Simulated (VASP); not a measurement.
# Si12N16O (a cell with a defect) in VASP: single point with PBE

Aim: the single point of Si12N16O (a cell with a defect) with PBE.

Everything below comes from runs of VASP 6.6.1. Logs are shortened: lines on timing, memory, paths and dates and some standing lists are left out, and cuts for length are marked.

### 1 The cell of the first run

The cell holds a defect, 29 atoms: a = 7.663 Å, b = 7.663 Å, c = 5.852 Å, α = 90.00°, β = 90.00°, γ = 120.00°.

### 2 Single point, PBE

INCAR reads:

```
SYSTEM = Si12N16O
PREC = Accurate ; ENCUT = 1000
EDIFF = 1E-6 ; ISMEAR = -1
SIGMA = 0.01 ; LREAL = Auto
LASPH = .TRUE. ; NELM = 120
ALGO = Normal ; ISIF = 2
LWAVE = .FALSE. ; LCHARG = .TRUE.
GGA = PE ; LELF = .TRUE.
LVHAR = .TRUE. ; NBANDS = 87
GGA_COMPAT = .FALSE.
```

KPOINTS reads:

```
Automatic mesh
0
Gamma
  1 1 1
  0.25 0.25 0.25
```

POSCAR reads:

```
Si12N16O
1.0
    7.6633883341      0.0000000029      0.0000000000
   -3.8316941696      6.6366889750      0.0000000000
    0.0000000000      0.0000000000      5.8522780000
Si N O
12 16 1
Direct
    0.2362577956      0.8277753319      0.3798628624
    0.4069071275      0.2314174916      0.1310592525
    0.8283883780      0.5926918456      0.1325722026
    0.1805119369      0.4103291664      0.3791761350
    0.5928574981      0.7615824043      0.3794548551
    0.7776020065      0.1832789122      0.1405988186
    0.2373842922      0.8243526099      0.8798246774
    0.4068774019      0.2315009326      0.6312239761
    0.8282740558      0.5928450367      0.6292876738
    0.1829048020      0.4123109707      0.8792196097
    0.6126726062      0.7645580754      0.8794844067
    0.7772846049      0.1832969560      0.6202246924
    0.3363491863      0.6694605929      0.3768242971
    0.6682042926      0.3313916518      0.1345103856
    0.9734809319      0.6725398256      0.3810769519
    0.3065662213      0.9706852577      0.1292008585
    0.6547095287      0.6760622279      0.1370855153
    0.3257096986      0.2934421513      0.3810102166
    0.0367673077      0.3414306652      0.1298295464
    0.7104552298      0.0280225372      0.3801930308
    0.3466582602      0.6723392817      0.8769072165
    0.6681709849      0.3316334523      0.6305303923
    0.9722173309      0.6686319530      0.8810149069
    0.3069219564      0.9708303932      0.6312916897
    0.6550963956      0.6766222065      0.6223308660
    0.3324292447      0.2995356763      0.8810253239
    0.0365674820      0.3410641330      0.6284598252
    0.7155600308      0.0420979426      0.8802564840
   -0.1284263006     -0.0237910808     -0.1196555585
```

Potentials or basis: VASP PAW PBE potentials, release 64 (Si, N_h, O_h).

The run is started by

```sh
> cat potpaw_PBE.64/Si/POTCAR potpaw_PBE.64/N_h/POTCAR potpaw_PBE.64/O_h/POTCAR > POTCAR
> mpirun -np 1 vasp_std > vasp.out
```

OUTCAR:

```text
SYSTEM = Si12N16O
   PREC = Accurate
   ENCUT = 1000
   EDIFF = 1E-6
   ISMEAR = -1
   LREAL = Auto
   LASPH = .TRUE.
   NELM = 120
   ISIF = 2
   GGA = PE

 ion  position               nearest neighbor table
   1  0.236  0.828  0.380-  13 1.73  16 1.75  24 1.75  15 1.75   7 2.93   7 2.93   4 3.01   5 3.02
                             2 3.06   8 3.07   3 3.08   9 3.09
   2  0.407  0.231  0.131-  26 1.74  16 1.75  18 1.75  14 1.75   8 2.93   8 2.93   3 3.03   6 3.04
                             1 3.06   4 3.06  10 3.07   7 3.09
   3  0.828  0.593  0.133-  17 1.74  15 1.75  14 1.75  23 1.75   9 2.91   9 2.95   6 2.96  11 2.97
                             2 3.03   5 3.06   1 3.08   7 3.10
   4  0.181  0.410  0.379-  13 1.73  18 1.74  19 1.74  27 1.74  10 2.93  10 2.93   5 2.95   1 3.01
                             6 3.02  12 3.03   2 3.06   8 3.07
   5  0.593  0.762  0.379-  13 1.72  17 1.73  25 1.73  20 1.77  11 2.93  11 2.93   4 2.95   1 3.02
                             3 3.06   9 3.07   6 3.13  12 3.14
   6  0.778  0.183  0.141-  14 1.72  19 1.74  20 1.74  28 1.79  12 2.81   3 2.96   4 3.02   2 3.04
                            12 3.05  10 3.10   5 3.13
   7  0.237  0.824  0.880-  21 1.74  24 1.75  16 1.75  23 1.77   1 2.93   1 2.93  10 2.97   8 3.08
                             2 3.09   9 3.09   3 3.10  11 3.13
   8  0.407  0.232  0.631-  26 1.74  24 1.75  18 1.75  22 1.75   2 2.93   2 2.93   9 3.03  12 3.04
                            10 3.06   1 3.07   4 3.07   7 3.08
   9  0.828  0.593  0.629-  25 1.74  15 1.74  22 1.75  23 1.76   3 2.91   3 2.95  12 2.96  11 2.96
[... 7 lines left out ...]
  13  0.336  0.669  0.377-   5 1.72   1 1.73   4 1.73
  14  0.668  0.331  0.135-   6 1.72   3 1.75   2 1.75
  15  0.973  0.673  0.381-   9 1.74   3 1.75   1 1.75
  16  0.307  0.971  0.129-   2 1.75   1 1.75   7 1.75
  17  0.655  0.676  0.137-   5 1.73   3 1.74  11 1.75
  18  0.326  0.293  0.381-   4 1.74   2 1.75   8 1.75
  19  0.037  0.341  0.130-   6 1.74   4 1.74  10 1.76
  20  0.710  0.028  0.380-   6 1.74  12 1.74   5 1.77
  21  0.347  0.672  0.877-   7 1.74  10 1.75  11 1.79
  22  0.668  0.332  0.631-  12 1.72   9 1.75   8 1.75
  23  0.972  0.669  0.881-   3 1.75   9 1.76   7 1.77
  24  0.307  0.971  0.631-   8 1.75   7 1.75   1 1.75
  25  0.655  0.677  0.622-   5 1.73   9 1.74  11 1.74
  26  0.332  0.300  0.881-   8 1.74   2 1.74  10 1.75
  27  0.037  0.341  0.628-  12 1.73   4 1.74  10 1.76
  28  0.716  0.042  0.880-  29 1.51  12 1.79   6 1.79  11 1.86
  29  0.872  0.976  0.880-  28 1.51  11 1.83

  LATTYP: Found a hexagonal cell.
 ALAT       =     7.6633883341
 C/A-ratio  =     0.7636671593

  Lattice vectors:

 A1 = (   7.6633883341,   0.0000000029,   0.0000000000)
 A2 = (  -3.8316941696,   6.6366889750,   0.0000000000)
 A3 = (   0.0000000000,   0.0000000000,   5.8522780000)

[... 168 lines left out ...]
   ISYM   =      2    0-nonsym 1-usesym 2-fastsym
   POTIM  = 0.5000    time-step for ionic-motion
   TEBEG  =    0.0;   TEEND  =   0.0 temperature during run
   PSTRESS=    0.0 pullay stress
   NELECT =     134.0000    total number of electrons
   NUPDOWN=      -1.0000    fix difference up-down
   EMIN   =  10.00;   EMAX   =-10.00  energy-range for DOS
   EFERMI =   0.00;   METHOD = LEGACY
   ISMEAR =    -1;   SIGMA  =   0.01  broadening in eV -4-tet -1-fermi 0-gaus
   EFERMI_NEDOS =   21; number of points for ismear=-14 and -15
   IALGO  =     38    algorithm
   IMIX   =      4    mixing-type and parameters
     AMIX     =   0.40;   BMIX     =  1.00
     AMIX_MAG =   1.60;   BMIX_MAG =  1.00
  volume/ion in A,a.u.               =      10.26        69.26
  Fermi-wavevector in a.u.,A,eV,Ry     =   1.254712  2.371062 21.419678  1.574302
  Thomas-Fermi vector in A             =   2.388504
   LORBIT       =      0    0 simple, 1 ext, 2 COOP (PROOUT), +10 PAW based schemes
   GGA     = PE    functional components
   LHFCALC =     F    Hartree Fock is set to
   AEXX    =    0.0000 exact exchange contribution
   IVDW    =     0    specifies the selected vdW correction
   LEPSILON=     F    determine dielectric tensor
   LRPA    =     F    only Hartree local field effects (RPA)
 non-spin polarized calculation
  energy-cutoff  :     1000.00
  volume of cell :      297.64
 maximum number of plane-waves:     21380
   NGX = 39   NGY = 39   NGZ = 31

 number of electron     134.0000000 magnetization

 Free energy of the ion-electron system (eV)
  ---------------------------------------------------
  ext. energy  EPLUGINS =         0.00000000
  ---------------------------------------------------
  free energy    TOTEN  =      -232.72259273 eV

  energy without entropy =     -232.72259273  energy(sigma->0) =     -232.72259273

 E-fermi :   7.1244     XC(G=0): -10.9182

 val. band max:        6.8181299111   @ k =   0.2500   0.2500   0.2500
 cond. band min:      11.1177105192   @ k =   0.5000  -0.2500   0.2500
 fundamental gap:      4.2995806081
 Fermi energy:         7.1244208423

 k-point     1 :       0.2500    0.2500    0.2500
  band No.  band energies     occupation
      1     -13.8494      2.00000
      2     -10.3545      2.00000
      3      -9.9188      2.00000
      4      -9.6569      2.00000
      5      -9.1403      2.00000
      6      -8.8460      2.00000
[... 481 lines left out ...]
     78      13.2683      0.00000
     79      13.4360      0.00000
 [bands above 79 left out]

------------------------ aborting loop because EDIFF is reached ----------------------------------------

  FORCE on cell =-STRESS in cart. coord.  units (eV):
  Direction    XX          YY          ZZ          XY          YZ          ZX
  --------------------------------------------------------------------------------------
  -------------------------------------------------------------------------------------
  Total        0.7120271      6.8826104      3.8696588     -3.2481831     -0.0767438     -0.2003948
  in kB        3.8327446     37.0481497     20.8298437    -17.4845248     -0.4131012     -1.0786979
  external PRESSURE =      20.5702460 kB  Pullay stress =       0.0000000 kB

 VOLUME and BASIS-vectors are now :
 -----------------------------------------------------------------------------
  energy-cutoff  :     1000.00
  volume of cell :      297.64
      direct lattice vectors                 reciprocal lattice vectors
     7.663388334  0.000000003  0.000000000     0.130490581  0.075338772  0.000000000
    -3.831694170  6.636688975  0.000000000    -0.000000000  0.150677545  0.000000000
     0.000000000  0.000000000  5.852278000     0.000000000  0.000000000  0.170873632

 POSITION                                       TOTAL-FORCE (eV/Angst)
 -----------------------------------------------------------------------------------
     -1.36125      5.49369      2.22306        -0.087872     -0.096492      0.044898
      2.23157      1.53585      0.76700        -0.013966      0.083945     -0.013970
      4.07725      3.93351      0.77585         0.026206     -0.030484     -0.003033
     -0.18892      2.72323      2.21904        -0.012613      0.026495      0.018223
      1.62515      5.05439      2.22068         0.041158     -0.096346      0.008577
      5.25680      1.21637      0.82282         0.087197      0.080255     -0.016184
[... 21 lines left out ...]
      5.32231      0.27939      5.15151        -0.060425      0.067342      0.011876
      2.93867      6.47879      5.15202         0.067562     -0.016903     -0.002278
 -----------------------------------------------------------------------------------
    total drift:                                0.015734     -0.009975     -0.012319

  FREE ENERGIE OF THE ION-ELECTRON SYSTEM (eV)
  ---------------------------------------------------
  free  energy   TOTEN  =      -232.7225927253 eV

  energy  without entropy=     -232.7225927253  energy(sigma->0) =     -232.72259273
```

OSZICAR:

```text
N       E                     dE             d eps       ncg     rms          rms(c)
DAV:   1     0.103357176010E+04    0.10336E+04   -0.97771E+04  1044   0.242E+03
DAV:   2    -0.110192313591E+03   -0.11438E+04   -0.10914E+04  1310   0.369E+02
DAV:   3    -0.258357360875E+03   -0.14817E+03   -0.14665E+03  1248   0.126E+02
DAV:   4    -0.264546360127E+03   -0.61890E+01   -0.61576E+01  1392   0.255E+01
DAV:   5    -0.264737106709E+03   -0.19075E+00   -0.19049E+00  1288   0.463E+00    0.407E+01
DAV:   6    -0.232842923284E+03    0.31894E+02   -0.12234E+02  1200   0.312E+01    0.171E+01
DAV:   7    -0.232803253436E+03    0.39670E-01   -0.76806E+00  1480   0.827E+00    0.681E+00
DAV:   8    -0.232711816607E+03    0.91437E-01   -0.51526E-01  1528   0.303E+00    0.258E+00
DAV:   9    -0.232719752964E+03   -0.79364E-02   -0.15235E-01  1224   0.162E+00    0.560E-01
DAV:  10    -0.232719729623E+03    0.23341E-04   -0.28937E-02  1512   0.779E-01    0.330E-01
DAV:  11    -0.232722342380E+03   -0.26128E-02   -0.11606E-02  1280   0.414E-01    0.192E-01
DAV:  12    -0.232722414902E+03   -0.72522E-04   -0.90213E-04  1368   0.146E-01    0.111E-01
DAV:  13    -0.232722566132E+03   -0.15123E-03   -0.10414E-03  1464   0.128E-01    0.441E-02
DAV:  14    -0.232722579894E+03   -0.13762E-04   -0.15634E-04  1336   0.550E-02    0.175E-02
DAV:  15    -0.232722586980E+03   -0.70869E-05   -0.54202E-05  1352   0.264E-02    0.715E-03
DAV:  16    -0.232722592327E+03   -0.53469E-05   -0.10516E-05  1256   0.125E-02    0.349E-03
DAV:  17    -0.232722592725E+03   -0.39803E-06   -0.99703E-07   936   0.459E-03
   1 F= -.23272259E+03 E0= -.23272259E+03  d E =-.906290E-14
```

Run time: 10 min. Hardware: 1 thread of Intel Xeon Platinum 8375C at 2.90GHz (Ice Lake), shared host; peak memory 0.87 GiB.

Results:

```yaml
Free_energy: -232.7226 eV
Pressure: 2.1 GPa
Largest_force: 0.139 eV/Å
Band_gap_on_the_k_mesh: 4.30 eV
```

Forces on the atoms (eV/Å):
```
Si  -0.088 -0.096  0.045
Si  -0.014  0.084 -0.014
Si   0.026 -0.030 -0.003
Si  -0.013  0.026  0.018
Si   0.041 -0.096  0.009
Si   0.087  0.080 -0.016
Si  -0.083 -0.093  0.048
Si  -0.013  0.077 -0.038
Si   0.061 -0.029  0.006
Si  -0.042  0.037 -0.015
Si   0.009 -0.061  0.029
Si   0.090  0.072 -0.028
N   -0.022 -0.013  0.097
N    0.020  0.028 -0.040
N    0.089  0.081 -0.039
N    0.033 -0.083 -0.040
N   -0.049  0.050  0.011
N    0.029  0.004 -0.027
N   -0.088 -0.108  0.006
N   -0.038  0.081  0.016
N   -0.034  0.010  0.092
N    0.024 -0.002 -0.056
N    0.065  0.097 -0.042
N    0.022 -0.103 -0.038
N   -0.061  0.025 -0.040
N    0.015 -0.015 -0.023
N   -0.073 -0.075  0.075
N   -0.060  0.067  0.012
O    0.068 -0.017 -0.002
```

Levels at points of the mesh, in eV from the valence-band top:
```csv
k point,band 64,band 65,band 66,band 67,band 68,band 69,band 70,band 71
"(0.25, 0.25, 0.25)",-0.50,-0.40,-0.10,0.00,4.33,4.94,5.37,5.52
```
